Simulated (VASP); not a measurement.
# TiC in VASP: single point with PBEsol

Aim: the single point of TiC with PBEsol.

Everything below comes from runs of VASP 6.6.1. Logs are shortened: lines on timing, memory, paths and dates and some standing lists are left out, and cuts for length are marked.

### 1 The cell of the first run

The cell holds a slab with vacuum, 32 atoms: a = 3.036 Å, b = 9.108 Å, c = 25.733 Å, α = 90.00°, β = 90.00°, γ = 90.00°.

### 2 Single point, PBEsol

The input, INCAR:

```
SYSTEM = TiC
PREC = Accurate
ENCUT = 520
EDIFF = 1E-6
ISMEAR = 0
SIGMA = 0.1
LREAL = Auto
LASPH = .True.
NELM = 100
ALGO = Normal
ISIF = 2
LWAVE = .False.
LCHARG = .False.
LDIPOL = .True.
IDIPOL = 3
DIPOL = 0.5 0.5 0.500
GGA = PS
NBANDS = 150
KPAR = 4
```

The input, KPOINTS:

```
regular mesh
0
Gamma
  11 4 1
  0 0 0
```

The input, POSCAR:

```
TiC
1.0
    3.0358717259      0.0000000000      0.0000000000
    0.0000000000      9.1076151777      0.0000000000
    0.0000000000      0.0000000000     25.7334274210
Ti C
16 16
Direct
    0.5000000000      0.2548442249      0.2973001234
    0.0000000000      0.5636021454      0.3254919454
    0.5000000000      0.8361651809      0.3427819328
    0.0000000000      0.1053724613      0.3762368659
    0.5000000000      0.3876970683      0.4046193432
    0.0000000000      0.6686634044      0.4318116817
    0.5000000000      0.9427337276      0.4580244032
    0.0000000000      0.2216971042      0.4860092630
    0.5000000000      0.5005250844      0.5139907246
    0.0000000000      0.7794885501      0.5419755536
    0.5000000000      0.0535587894      0.5681883341
    0.0000000000      0.3345250983      0.5953806863
    0.5000000000      0.6168501148      0.6237631648
    0.0000000000      0.8860568694      0.6572181201
    0.5000000000      0.1586198474      0.6745080967
    0.0000000000      0.4673781915      0.7026997666
    0.0000000000      0.7562474087      0.2956525990
    0.5000000000      0.0631259420      0.3215429969
    0.0000000000      0.3313956500      0.3413185169
    0.5000000000      0.6096218411      0.3750023350
    0.0000000000      0.8887533242      0.4019680223
    0.5000000000      0.1677973811      0.4310235544
    0.0000000000      0.4433910837      0.4574856225
    0.5000000000      0.7224586178      0.4861656106
    0.0000000000     -0.0002363321      0.5138344040
    0.5000000000      0.2788310872      0.5425144094
    0.0000000000      0.5544248224      0.5689764218
    0.5000000000      0.8334689879      0.5980319221
    0.0000000000      0.1126002730      0.6249976700
    0.5000000000      0.3908262846      0.6586813965
    0.0000000000      0.6590965831      0.6784569036
    0.5000000000      0.9659747386      0.7043476096
```

Potentials or basis: VASP PAW PBE potentials, release 64 (Ti_sv, C).

Launch:

```console
cat potpaw_PBE.64/Ti_sv/POTCAR potpaw_PBE.64/C/POTCAR > POTCAR
mpirun -np 4 vasp_std > vasp.out
```

OUTCAR:

```text
SYSTEM = TiC
   PREC = Accurate
   ENCUT = 520
   EDIFF = 1E-6
   ISMEAR = 0
   LREAL = Auto
   LASPH = .True.
   NELM = 100
   ISIF = 2
   GGA = PS

 ion  position               nearest neighbor table
   1  0.500  0.255  0.297-  18 1.85  19 2.02  19 2.02   4 2.88   4 2.88
   2  0.000  0.564  0.325-  17 1.92  20 2.03  20 2.03  19 2.15   6 2.90
   3  0.500  0.836  0.343-  17 2.07  17 2.07  18 2.14  21 2.20  21 2.20  20 2.22
   4  0.000  0.105  0.376-  21 2.08  18 2.11  18 2.11  22 2.15  22 2.15  19 2.25   1 2.88   1 2.88

   5  0.500  0.388  0.405-  23 2.10  23 2.10  22 2.11  20 2.16  19 2.28  19 2.28
   6  0.000  0.669  0.432-  24 2.12  24 2.12  21 2.15  23 2.16  20 2.17  20 2.17   2 2.90
   7  0.500  0.943  0.458-  24 2.13  21 2.15  21 2.15  25 2.15  25 2.15  22 2.16
   8  0.000  0.222  0.486-  22 2.13  22 2.13  25 2.14  23 2.15  26 2.17  26 2.17
   9  0.500  0.501  0.514-  27 2.13  27 2.13  24 2.14  26 2.15  23 2.17  23 2.17
  10  0.000  0.779  0.542-  25 2.13  28 2.15  28 2.15  24 2.15  24 2.15  27 2.16
  11  0.500  0.054  0.568-  25 2.12  25 2.12  28 2.15  26 2.16  29 2.17  29 2.17  15 2.90
  12  0.000  0.335  0.595-  26 2.10  26 2.10  27 2.11  29 2.16  30 2.28  30 2.28
  13  0.500  0.617  0.624-  28 2.08  31 2.11  31 2.11  27 2.15  27 2.15  30 2.25  16 2.88  16 2.88

  14  0.000  0.886  0.657-  32 2.07  32 2.07  31 2.14  28 2.20  28 2.20  29 2.22
  15  0.500  0.159  0.675-  32 1.92  29 2.03  29 2.03  30 2.15  11 2.90
  16  0.000  0.467  0.703-  31 1.85  30 2.02  30 2.02  13 2.88  13 2.88
  17  0.000  0.756  0.296-   2 1.92   3 2.07   3 2.07
  18  0.500  0.063  0.322-   1 1.85   4 2.11   4 2.11   3 2.14
  19  0.000  0.331  0.341-   1 2.02   1 2.02   2 2.15   4 2.25   5 2.28   5 2.28
  20  0.500  0.610  0.375-   2 2.03   2 2.03   5 2.16   6 2.17   6 2.17   3 2.22
  21  0.000  0.889  0.402-   4 2.08   6 2.15   7 2.15   7 2.15   3 2.20   3 2.20
  22  0.500  0.168  0.431-   5 2.11   8 2.13   8 2.13   4 2.15   4 2.15   7 2.16
  23  0.000  0.443  0.457-   5 2.10   5 2.10   8 2.15   6 2.16   9 2.17   9 2.17
  24  0.500  0.722  0.486-   6 2.12   6 2.12   7 2.13   9 2.14  10 2.15  10 2.15
  25  0.000  1.000  0.514-  11 2.12  11 2.12  10 2.13   8 2.14   7 2.15   7 2.15
  26  0.500  0.279  0.543-  12 2.10  12 2.10   9 2.15  11 2.16   8 2.17   8 2.17
  27  0.000  0.554  0.569-  12 2.11   9 2.13   9 2.13  13 2.15  13 2.15  10 2.16
  28  0.500  0.833  0.598-  13 2.08  11 2.15  10 2.15  10 2.15  14 2.20  14 2.20
  29  0.000  0.113  0.625-  15 2.03  15 2.03  12 2.16  11 2.17  11 2.17  14 2.22
  30  0.500  0.391  0.659-  16 2.02  16 2.02  15 2.15  13 2.25  12 2.28  12 2.28
  31  0.000  0.659  0.678-  16 1.85  13 2.11  13 2.11  14 2.14
  32  0.500  0.966  0.704-  15 1.92  14 2.07  14 2.07

  LATTYP: Found a simple orthorhombic cell.
 ALAT       =     3.0358717259
 B/A-ratio  =     3.0000000000
 C/A-ratio  =     8.4764541273

  Lattice vectors:

 A1 = (   3.0358717259,   0.0000000000,   0.0000000000)
 A2 = (   0.0000000000,   9.1076151777,   0.0000000000)
 A3 = (   0.0000000000,   0.0000000000,  25.7334274210)

Analysis of symmetry for initial positions (statically):
=====================================================================
 Subroutine PRICEL returns:
 Original cell was already a primitive cell.

 Routine SETGRP: Setting up the symmetry group for a
 simple orthorhombic supercell.

 Subroutine GETGRP returns: Found  4 space group operations
 (whereof  2 operations were pure point group operations)
 out of a pool of  8 trial point group operations.

The static configuration has the point symmetry C_1h.
 The point group associated with its full space group is C_2h.

Analysis of symmetry for dynamics (positions and initial velocities):
=====================================================================
 Subroutine PRICEL returns:
 Original cell was already a primitive cell.

 Routine SETGRP: Setting up the symmetry group for a
 simple orthorhombic supercell.

 Subroutine GETGRP returns: Found  4 space group operations
 (whereof  2 operations were pure point group operations)
 out of a pool of  8 trial point group operations.

The dynamic configuration has the point symmetry C_1h.
 The point group associated with its full space group is C_2h.

 Subroutine INISYM returns: Found  4 space group operations
 (whereof  2 operations are pure point group operations),
 and found     1 'primitive' translations

----------------------------------------------------------------------------------------

                                     Primitive cell

  volume of cell :     711.5177

  direct lattice vectors                    reciprocal lattice vectors
     3.035871726  0.000000000  0.000000000     0.329394681  0.000000000  0.000000000
     0.000000000  9.107615178  0.000000000     0.000000000  0.109798227  0.000000000
     0.000000000  0.000000000 25.733427421     0.000000000  0.000000000  0.038859962

  length of vectors
     3.035871726  9.107615178 25.733427421     0.329394681  0.109798227  0.038859962

  position of ions in fractional coordinates (direct lattice)
     0.500000000  0.254844225  0.297300123
     0.000000000  0.563602145  0.325491945
     0.500000000  0.836165181  0.342781933
     0.000000000  0.105372461  0.376236866
     0.500000000  0.387697068  0.404619343
     0.000000000  0.668663404  0.431811682
[... 24 lines left out ...]
     0.000000000  0.659096583  0.678456904
     0.500000000  0.965974739  0.704347610

  ion indices of the primitive-cell ions
   primitive index   ion index
                 1           1
                 2           2
                 3           3
                 4           4
                 5           5
                 6           6
[... 24 lines left out ...]
                31          31
                32          32

----------------------------------------------------------------------------------------

 KPOINTS: regular mesh

Automatic generation of k-mesh.
 Grid dimensions read from file:
 generate k-points for:   11    4    1

 Generating k-lattice:

  Cartesian coordinates                     Fractional coordinates (reciprocal lattice)
     0.029944971  0.000000000  0.000000000     0.090909091  0.000000000  0.000000000
     0.000000000  0.027449557  0.000000000     0.000000000  0.250000000  0.000000000
     0.000000000  0.000000000  0.038859962     0.000000000  0.000000000  1.000000000

  Length of vectors
     0.029944971  0.027449557  0.038859962

  Shift w.r.t. Gamma in fractional coordinates (k-lattice)
     0.000000000  0.000000000  0.000000000

 Subroutine IBZKPT returns following result:
 ===========================================

 Found     18 irreducible k-points:

 Following reciprocal coordinates:
            Coordinates               Weight
  0.000000  0.000000  0.000000      1.000000
  0.090909  0.000000  0.000000      2.000000
  0.181818  0.000000  0.000000      2.000000
  0.272727  0.000000  0.000000      2.000000
  0.363636  0.000000  0.000000      2.000000
  0.454545  0.000000  0.000000      2.000000
[... 10 lines left out ...]
  0.363636  0.500000  0.000000      2.000000
  0.454545  0.500000  0.000000      2.000000
   k-points           NKPTS =     18   k-points in BZ     NKDIM =     18   number of bands    NBANDS=    150
   number of dos      NEDOS =    301   number of ions     NIONS =     32
   total plane-waves  NPLWV = 322560
   dimension x,y,z NGX =    24 NGY =   70 NGZ =  192
   dimension x,y,z NGXF=    48 NGYF=  140 NGZF=  384
   ions per type =              16  16
   NGX,Y,Z   is equivalent  to a cutoff of  13.14, 12.78, 12.40 a.u.
   NGXF,Y,Z  is equivalent  to a cutoff of  26.29, 25.55, 24.81 a.u.
 SYSTEM =  TiC
   PREC   = accura    normal or accurate (medium, high low for compatibility)
   ISTART =      0    job   : 0-new  1-cont  2-samecut
   ICHARG =      2    charge: 1-file 2-atom 10-const
   ISPIN  =      1    spin polarized calculation?
   LNONCOLLINEAR =      F non collinear calculations
   LSORBIT =      F    spin-orbit coupling
   LASPH  =      T    aspherical Exc in radial PAW
   ENCUT  =  520.0 eV  38.22 Ry    6.18 a.u.   5.64 16.93 47.85*2*pi/ulx,y,z
   NELM   =    100;   NELMIN=  2; NELMDL= -5     # of ELM steps
   EDIFF  = 0.1E-05   stopping-criterion for ELM
   LREAL  =      T    real-space projection
   EDIFFG = 0.1E-04   stopping-criterion for IOM
   NSW    =      0    number of steps for IOM
   IBRION =     -1    ionic relax: 0-MD 1-quasi-New 2-CG
   NFREE  =      0    steps in history (QN), initial steepest desc. (CG)
   ISIF   =      2    stress and relaxation
   ISYM   =      2    0-nonsym 1-usesym 2-fastsym
   POTIM  = 0.5000    time-step for ionic-motion
   TEBEG  =    0.0;   TEEND  =   0.0 temperature during run
   PSTRESS=    0.0 pullay stress
   NELECT =     256.0000    total number of electrons
   NUPDOWN=      -1.0000    fix difference up-down
   EMIN   =  10.00;   EMAX   =-10.00  energy-range for DOS
   EFERMI =   0.00;   METHOD = LEGACY
   ISMEAR =     0;   SIGMA  =   0.10  broadening in eV -4-tet -1-fermi 0-gaus
   EFERMI_NEDOS =   21; number of points for ismear=-14 and -15
   IALGO  =     38    algorithm
   IMIX   =      4    mixing-type and parameters
     AMIX     =   0.40;   BMIX     =  1.00
     AMIX_MAG =   1.60;   BMIX_MAG =  1.00
  volume/ion in A,a.u.               =      22.23       150.05
  Fermi-wavevector in a.u.,A,eV,Ry     =   1.164375  2.200350 18.446362  1.355769
  Thomas-Fermi vector in A             =   2.300914
   LORBIT       =      0    0 simple, 1 ext, 2 COOP (PROOUT), +10 PAW based schemes
   GGA     = PS    functional components
   LHFCALC =     F    Hartree Fock is set to
   AEXX    =    0.0000 exact exchange contribution
   IVDW    =     0    specifies the selected vdW correction
   LEPSILON=     F    determine dielectric tensor
   LRPA    =     F    only Hartree local field effects (RPA)
 non-spin polarized calculation
 Gauss-broadening in eV      SIGMA  =   0.10
  energy-cutoff  :      520.00
  volume of cell :      711.52
 maximum number of plane-waves:     19250
 NGX is ok and might be reduce to    24

 number of electron     256.0000015 magnetization

 dipolmoment           0.000000      0.000000      0.000134 electrons x Angstroem

 Free energy of the ion-electron system (eV)
  ---------------------------------------------------
  ext. energy  EPLUGINS =         0.00000000
  ---------------------------------------------------
  free energy    TOTEN  =      -300.46567356 eV

  energy without entropy =     -300.38966812  energy(sigma->0) =     -300.42767084

 E-fermi :   2.0627     XC(G=0):  -6.5769

 val. band max:        2.0608945531   @ k =   0.1818   0.2500   0.0000
 cond. band min:       2.0678682301   @ k =   0.0000   0.2500   0.0000
 fundamental gap:      0.0069736770
 Fermi energy:         2.0626822400

 k-point     1 :       0.0000    0.0000    0.0000
  band No.  band energies     occupation
      1     -54.2565      2.00000
      2     -54.2554      2.00000
      3     -54.2258      2.00000
      4     -54.2179      2.00000
      5     -54.1756      2.00000
      6     -54.1664      2.00000
[... 2563 lines left out ...]
    139       4.1593      0.00000
    140       4.2172      0.00000
 [bands above 140 left out]

------------------------ aborting loop because EDIFF is reached ----------------------------------------

 vacuum level on the upper side and lower side of the slab       (xc-potential included)        -0.101        -0.102

  FORCE on cell =-STRESS in cart. coord.  units (eV):
  Direction    XX          YY          ZZ          XY          YZ          ZX
  --------------------------------------------------------------------------------------
  -------------------------------------------------------------------------------------
  Total        9.4885372      3.2879091      0.3650847      0.0000000     -0.0696783      0.0000000
  in kB       21.3660443      7.4036292      0.8220884      0.0000000     -0.1568997      0.0000000
  external PRESSURE =       9.8639206 kB  Pullay stress =       0.0000000 kB

 VOLUME and BASIS-vectors are now :
 -----------------------------------------------------------------------------
  energy-cutoff  :      520.00
  volume of cell :      711.52
      direct lattice vectors                 reciprocal lattice vectors
     3.035871726  0.000000000  0.000000000     0.329394681  0.000000000  0.000000000
     0.000000000  9.107615178  0.000000000     0.000000000  0.109798227  0.000000000
     0.000000000  0.000000000 25.733427421     0.000000000  0.000000000  0.038859962

 POSITION                                       TOTAL-FORCE (eV/Angst)
 -----------------------------------------------------------------------------------
      1.51794      2.32102      7.65055         0.000000      0.042681     -0.024758
      0.00000      5.13307      8.37602         0.000000     -0.028911      0.003897
      1.51794      7.61547      8.82095         0.000000      0.017364      0.010181
      0.00000      0.95969      9.68186         0.000000     -0.004515     -0.002900
      1.51794      3.53100     10.41224         0.000000      0.002964      0.001134
      0.00000      6.08993     11.11199         0.000000      0.003765     -0.008922
[... 24 lines left out ...]
      0.00000      6.00280     17.45902         0.000000      0.040240     -0.000131
      1.51794      8.79773     18.12528         0.000000     -0.016978      0.021791
 -----------------------------------------------------------------------------------
    total drift:                                0.000000     -0.026088      0.040028

  FREE ENERGIE OF THE ION-ELECTRON SYSTEM (eV)
  ---------------------------------------------------
  free  energy   TOTEN  =      -300.4656735625 eV

  energy  without entropy=     -300.3896681204  energy(sigma->0) =     -300.42767084

 vacuum level on the upper side and lower side of the slab         6.008         6.007
```

Run time: 37 min. Hardware: 4 MPI ranks of Intel Xeon Platinum 8488C (Sapphire Rapids), shared host; peak memory 1.4 GiB.

Results:

- Free energy: -300.4657 eV
- Largest force: 0.049 eV/Å
- Band gap on the k mesh: zero (bands 128 and 129 overlap by 0.11 eV)

Forces on the atoms (eV/Å):
```
Ti   0.000  0.043 -0.025
Ti   0.000 -0.029  0.004
Ti   0.000  0.017  0.010
Ti   0.000 -0.005 -0.003
Ti   0.000  0.003  0.001
Ti   0.000  0.004 -0.009
Ti   0.000 -0.001  0.001
Ti   0.000  0.000  0.001
Ti   0.000  0.000 -0.001
Ti   0.000  0.001 -0.001
Ti   0.000 -0.004  0.009
Ti   0.000 -0.003 -0.001
Ti   0.000  0.005  0.003
Ti   0.000 -0.017 -0.010
Ti   0.000  0.029 -0.004
Ti   0.000 -0.043  0.025
C    0.000  0.017 -0.022
C    0.000 -0.040  0.000
C    0.000  0.005 -0.002
C    0.000  0.001 -0.002
C    0.000  0.002  0.002
C    0.000 -0.002  0.003
C    0.000  0.002  0.006
C    0.000  0.000  0.002
C    0.000  0.000 -0.002
C    0.000 -0.002 -0.006
C    0.000  0.002 -0.003
C    0.000 -0.002 -0.002
C    0.000 -0.001  0.002
C    0.000 -0.005  0.002
C    0.000  0.040  0.000
C    0.000 -0.017  0.022
```

Caveat: the PAW data sets were made with another functional, which shifts forces and pressure a little.
